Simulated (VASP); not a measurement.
# CrN2 (I4/mmm) in VASP: single point with PBE

Aim: the single point of CrN2 with PBE.

All numbers are computed with VASP 6.6.1; they aren't measurements. Logs are shortened: lines on timing, memory, paths and dates and some standing lists are left out, and cuts for length are marked.

**1. The cell of the first run**

It takes space group I4/mmm (No. 139, tetragonal). Conventional cell: a = 2.679 Å, b = 2.679 Å, c = 9.690 Å, α = 90.00°, β = 90.00°, γ = 90.00°. Within 2.7 Å of Cr (site symmetry 4/mmm) lie 8 N at 2.04 Å and 4 Cr at 2.68 Å. N (site symmetry 4mm) has 1 N at 1.50 Å and 4 Cr at 2.04 Å within 2.1 Å.

**2. Single point, PBE**

The input, INCAR:

```
PREC = Accurate
ENCUT = 700
EDIFF = 1E-6
ISMEAR = 0
SIGMA = 0.1
LREAL = F
LASPH = T
NELM = 120
ALGO = Normal
ISIF = 2
LWAVE = F
LCHARG = F
GGA = PE
NBANDS = 19
GGA_COMPAT = F
```

The input, KPOINTS:

```
Automatic mesh
0
Gamma
  8 8 8
```

The input, POSCAR:

```
CrN2
1.0
   -1.3395705643      1.3395705643      4.8448419141
    1.3395705643     -1.3395705643      4.8448419141
    1.3395705643      1.3395705643     -4.8448419141
Cr N
1 2
Direct
    0.0000000000      0.0000000000      0.0000000000
    0.5771639075      0.5771639075      0.0000000000
    0.4228360925      0.4228360925      0.0000000000
```

Potentials or basis: VASP PAW PBE potentials, release 64 (Cr_sv, N).

Command:

```bash
$ cat potpaw_PBE.64/Cr_sv/POTCAR potpaw_PBE.64/N/POTCAR > POTCAR
$ mpirun -np 1 vasp_std > vasp.out
```

OUTCAR:

```text
PREC = Accurate
   ENCUT = 700
   EDIFF = 1E-6
   ISMEAR = 0
   LREAL = F
   LASPH = T
   NELM = 120
   ISIF = 2
   GGA = PE

 ion  position               nearest neighbor table
   1  0.000  0.000  0.000-   2 2.04   2 2.04   2 2.04   3 2.04   2 2.04   3 2.04   3 2.04   3 2.04

   2  0.577  0.577  0.000-   3 1.50   1 2.04   1 2.04   1 2.04   1 2.04
   3  0.423  0.423  0.000-   2 1.50   1 2.04   1 2.04   1 2.04   1 2.04

  LATTYP: Found a body centered tetragonal cell.
 ALAT       =     2.6791411286
 C/A-ratio  =     3.6167127311

  Lattice vectors:

 A1 = (  -1.3395705643,   1.3395705643,   4.8448419141)
 A2 = (   1.3395705643,  -1.3395705643,   4.8448419141)
 A3 = (   1.3395705643,   1.3395705643,  -4.8448419141)

Analysis of symmetry for initial positions (statically):
=====================================================================
 Subroutine PRICEL returns:
 Original cell was already a primitive cell.

 Routine SETGRP: Setting up the symmetry group for a
 body centered tetragonal supercell.

 Subroutine GETGRP returns: Found 16 space group operations
 (whereof 16 operations were pure point group operations)
 out of a pool of 16 trial point group operations.

The static configuration has the point symmetry D_4h.

Analysis of symmetry for dynamics (positions and initial velocities):
=====================================================================
 Subroutine PRICEL returns:
 Original cell was already a primitive cell.

 Routine SETGRP: Setting up the symmetry group for a
 body centered tetragonal supercell.

 Subroutine GETGRP returns: Found 16 space group operations
 (whereof 16 operations were pure point group operations)
 out of a pool of 16 trial point group operations.

The dynamic configuration has the point symmetry D_4h.

 Subroutine INISYM returns: Found 16 space group operations
 (whereof 16 operations are pure point group operations),
 and found     1 'primitive' translations

----------------------------------------------------------------------------------------

                                     Primitive cell

  volume of cell :      34.7753

  direct lattice vectors                    reciprocal lattice vectors
    -1.339570564  1.339570564  4.844841914     0.000000000  0.373253947  0.103202542
     1.339570564 -1.339570564  4.844841914     0.373253947  0.000000000  0.103202542
     1.339570564  1.339570564 -4.844841914     0.373253947  0.373253947  0.000000000

  length of vectors
     5.202056494  5.202056494  5.202056494     0.387258665  0.387258665  0.527860794

  position of ions in fractional coordinates (direct lattice)
     0.000000000  0.000000000  0.000000000
     0.577163908  0.577163908  0.000000000
     0.422836092  0.422836092  0.000000000

  ion indices of the primitive-cell ions
   primitive index   ion index
                 1           1
                 2           2
                 3           3

----------------------------------------------------------------------------------------

 KPOINTS: Automatic mesh

Automatic generation of k-mesh.
 Grid dimensions read from file:
 generate k-points for:    8    8    8

 Generating k-lattice:

  Cartesian coordinates                     Fractional coordinates (reciprocal lattice)
     0.000000000  0.046656743  0.012900318     0.125000000  0.000000000 -0.000000000
     0.046656743  0.000000000  0.012900318     0.000000000  0.125000000 -0.000000000
     0.046656743  0.046656743  0.000000000     0.000000000  0.000000000  0.125000000

  Length of vectors
     0.048407333  0.048407333  0.065982599

  Shift w.r.t. Gamma in fractional coordinates (k-lattice)
     0.000000000  0.000000000  0.000000000

 Subroutine IBZKPT returns following result:
 ===========================================

 Found     59 irreducible k-points:

 Following reciprocal coordinates:
            Coordinates               Weight
  0.000000  0.000000  0.000000      1.000000
  0.125000  0.000000 -0.000000      8.000000
  0.250000  0.000000 -0.000000      8.000000
  0.375000  0.000000 -0.000000      8.000000
  0.500000  0.000000 -0.000000      4.000000
  0.125000  0.125000 -0.000000      8.000000
[... 16 lines left out ...]
  0.250000  0.125000  0.125000     16.000000
  0.375000  0.125000  0.125000      8.000000
 [... further k-points ...]
   k-points           NKPTS =     59   k-points in BZ     NKDIM =     59   number of bands    NBANDS=     19
   number of dos      NEDOS =    301   number of ions     NIONS =      3
   total plane-waves  NPLWV = 110592
   dimension x,y,z NGX =    48 NGY =   48 NGZ =   48
   dimension x,y,z NGXF=    96 NGYF=   96 NGZF=   96
   ions per type =               1   2
   NGX,Y,Z   is equivalent  to a cutoff of  15.34, 15.34, 15.34 a.u.
   NGXF,Y,Z  is equivalent  to a cutoff of  30.68, 30.68, 30.68 a.u.
 SYSTEM =  unknown system
   PREC   = accura    normal or accurate (medium, high low for compatibility)
   ISTART =      0    job   : 0-new  1-cont  2-samecut
   ICHARG =      2    charge: 1-file 2-atom 10-const
   ISPIN  =      1    spin polarized calculation?
   LNONCOLLINEAR =      F non collinear calculations
   LSORBIT =      F    spin-orbit coupling
   LASPH  =      T    aspherical Exc in radial PAW
   ENCUT  =  700.0 eV  51.45 Ry    7.17 a.u.  11.22 11.22 11.22*2*pi/ulx,y,z
   NELM   =    120;   NELMIN=  2; NELMDL= -5     # of ELM steps
   EDIFF  = 0.1E-05   stopping-criterion for ELM
   LREAL  =      F    real-space projection
   EDIFFG = 0.1E-04   stopping-criterion for IOM
   NSW    =      0    number of steps for IOM
   IBRION =     -1    ionic relax: 0-MD 1-quasi-New 2-CG
   NFREE  =      0    steps in history (QN), initial steepest desc. (CG)
   ISIF   =      2    stress and relaxation
   ISYM   =      2    0-nonsym 1-usesym 2-fastsym
   POTIM  = 0.5000    time-step for ionic-motion
   TEBEG  =    0.0;   TEEND  =   0.0 temperature during run
   PSTRESS=    0.0 pullay stress
   NELECT =      24.0000    total number of electrons
   NUPDOWN=      -1.0000    fix difference up-down
   EMIN   =  10.00;   EMAX   =-10.00  energy-range for DOS
   EFERMI =   0.00;   METHOD = LEGACY
   ISMEAR =     0;   SIGMA  =   0.10  broadening in eV -4-tet -1-fermi 0-gaus
   EFERMI_NEDOS =   21; number of points for ismear=-14 and -15
   IALGO  =     38    algorithm
   IMIX   =      4    mixing-type and parameters
     AMIX     =   0.40;   BMIX     =  1.00
     AMIX_MAG =   1.60;   BMIX_MAG =  1.00
  volume/ion in A,a.u.               =      11.59        78.23
  Fermi-wavevector in a.u.,A,eV,Ry     =   1.446733  2.733928 28.477479  2.093036
  Thomas-Fermi vector in A             =   2.564768
   LORBIT       =      0    0 simple, 1 ext, 2 COOP (PROOUT), +10 PAW based schemes
   GGA     = PE    functional components
   LHFCALC =     F    Hartree Fock is set to
   AEXX    =    0.0000 exact exchange contribution
   IVDW    =     0    specifies the selected vdW correction
   LEPSILON=     F    determine dielectric tensor
   LRPA    =     F    only Hartree local field effects (RPA)
 non-spin polarized calculation
 Gauss-broadening in eV      SIGMA  =   0.10
  energy-cutoff  :      700.00
  volume of cell :       34.78
 maximum number of plane-waves:      1480
 NGX is ok and might be reduce to    48
   NGX = 23   NGY = 23   NGZ = 23

 number of electron      24.0000002 magnetization

 Free energy of the ion-electron system (eV)
  ---------------------------------------------------
  ext. energy  EPLUGINS =         0.00000000
  ---------------------------------------------------
  free energy    TOTEN  =       -24.46014332 eV

  energy without entropy =      -24.44572022  energy(sigma->0) =      -24.45293177

 E-fermi :   5.8327     XC(G=0): -10.3828

 val. band max:        5.7768476224   @ k =  -0.2500   0.2500   0.0000
 cond. band min:       5.8524418184   @ k =   0.5000   0.5000   0.2500
 fundamental gap:      0.0755941960
 Fermi energy:         5.8326794404

 k-point     1 :       0.0000    0.0000    0.0000
  band No.  band energies     occupation
      1     -66.8362      2.00000
      2     -38.2591      2.00000
      3     -38.2591      2.00000
      4     -37.7318      2.00000
      5     -15.0935      2.00000
      6      -6.3046      2.00000
[... 11 lines left out ...]
     18      13.0367      0.00000
     19      15.0648      0.00000

 k-point     2 :       0.1250    0.0000   -0.0000
  band No.  band energies     occupation
      1     -66.8303      2.00000
      2     -38.3163      2.00000
      3     -38.2527      2.00000
      4     -37.7257      2.00000
      5     -14.8938      2.00000
      6      -6.2736      2.00000
[... 11 lines left out ...]
     18      13.5664      0.00000
     19      15.6100      0.00000

 k-point     3 :       0.2500    0.0000   -0.0000
  band No.  band energies     occupation
      1     -66.8160      2.00000
      2     -38.4526      2.00000
      3     -38.2371      2.00000
      4     -37.7109      2.00000
      5     -14.3760      2.00000
      6      -6.1963      2.00000
[... 11 lines left out ...]
     18      14.5818      0.00000
     19      16.6339      0.00000

 k-point     4 :       0.3750    0.0000   -0.0000
  band No.  band energies     occupation
      1     -66.8017      2.00000
      2     -38.5868      2.00000
      3     -38.2214      2.00000
      4     -37.6962      2.00000
      5     -13.7901      2.00000
      6      -6.1158      2.00000
[... 407 lines left out ...]
     18      15.1183      0.00000
     19      17.9642      0.00000

 k-point    23 :       0.2500    0.1250    0.1250
  band No.  band energies     occupation
      1     -66.7825      2.00000
      2     -38.5463      2.00000
      3     -38.3950      2.00000
      4     -37.6765      2.00000
      5     -13.8333      2.00000
      6      -5.5067      2.00000
[... 11 lines left out ...]
     18      15.8007      0.00000
     19      17.4601      0.00000

 k-point    24 :       0.3750    0.1250    0.1250
  band No.  band energies     occupation
      1     -66.7767      2.00000
      2     -38.5977      2.00000
      3     -38.3856      2.00000
      4     -37.6706      2.00000
      5     -13.7399      2.00000
      6      -5.3734      2.00000
[... 11 lines left out ...]
     18      16.5041      0.00000
     19      16.5567      0.00000

 [... further k-points ...]

------------------------ aborting loop because EDIFF is reached ----------------------------------------

  FORCE on cell =-STRESS in cart. coord.  units (eV):
  Direction    XX          YY          ZZ          XY          YZ          ZX
  --------------------------------------------------------------------------------------
  -------------------------------------------------------------------------------------
  Total       -0.0653706     -0.0653706      0.1900589      0.0000000     -0.0000000      0.0000000
  in kB       -3.0117719     -3.0117719      8.7564481      0.0000000     -0.0000000      0.0000000
  external PRESSURE =       0.9109681 kB  Pullay stress =       0.0000000 kB

 VOLUME and BASIS-vectors are now :
 -----------------------------------------------------------------------------
  energy-cutoff  :      700.00
  volume of cell :       34.78
      direct lattice vectors                 reciprocal lattice vectors
    -1.339570564  1.339570564  4.844841914     0.000000000  0.373253947  0.103202542
     1.339570564 -1.339570564  4.844841914     0.373253947  0.000000000  0.103202542
     1.339570564  1.339570564 -4.844841914     0.373253947  0.373253947  0.000000000

 POSITION                                       TOTAL-FORCE (eV/Angst)
 -----------------------------------------------------------------------------------
      0.00000      0.00000      0.00000         0.000000      0.000000     -0.000000
      0.00000      0.00000      5.59254        -0.000000     -0.000000      0.124154
      0.00000      0.00000      4.09715         0.000000      0.000000     -0.124154
 -----------------------------------------------------------------------------------
    total drift:                                0.000000      0.000000     -0.000000

  FREE ENERGIE OF THE ION-ELECTRON SYSTEM (eV)
  ---------------------------------------------------
  free  energy   TOTEN  =       -24.4601433226 eV

  energy  without entropy=      -24.4457202215  energy(sigma->0) =      -24.45293177
```

Run time: 2.8 min. Hardware: 1 thread of Intel Xeon Platinum 8259CL at 2.50GHz (Skylake/Cascade Lake), shared host; peak memory 0.33 GiB.

What came out:

* Free energy: -24.4601 eV
* Pressure: 0.1 GPa
* Largest force: 0.124 eV/Å
* Band gap on the k mesh: zero (bands 12 and 13 overlap by 0.58 eV)

Forces in eV/Å, atoms in the order of the input:
```
Cr   0.000  0.000  0.000
N    0.000  0.000  0.124
N    0.000  0.000 -0.124
```

Levels at points of the mesh, in eV from the Fermi level:
```tsv
k point	band 10	band 11	band 12	band 13	band 14	band 15
(0.00, 0.00, 0.00)	-3.70	-2.39	-2.39	-0.52	0.69	3.92
(0.50, 0.00, 0.00)	-2.94	-0.80	-0.07	0.48	0.54	0.97
(0.50, 0.50, 0.00)	-5.29	-3.94	0.05	0.82	1.52	4.24
(0.50, 0.50, 0.50)	-3.70	-2.37	-2.37	-0.52	0.67	3.27
```

Caveat: the run has no spin polarisation.

The gap in the log of VASP goes by the Fermi energy; the results here count the filled bands.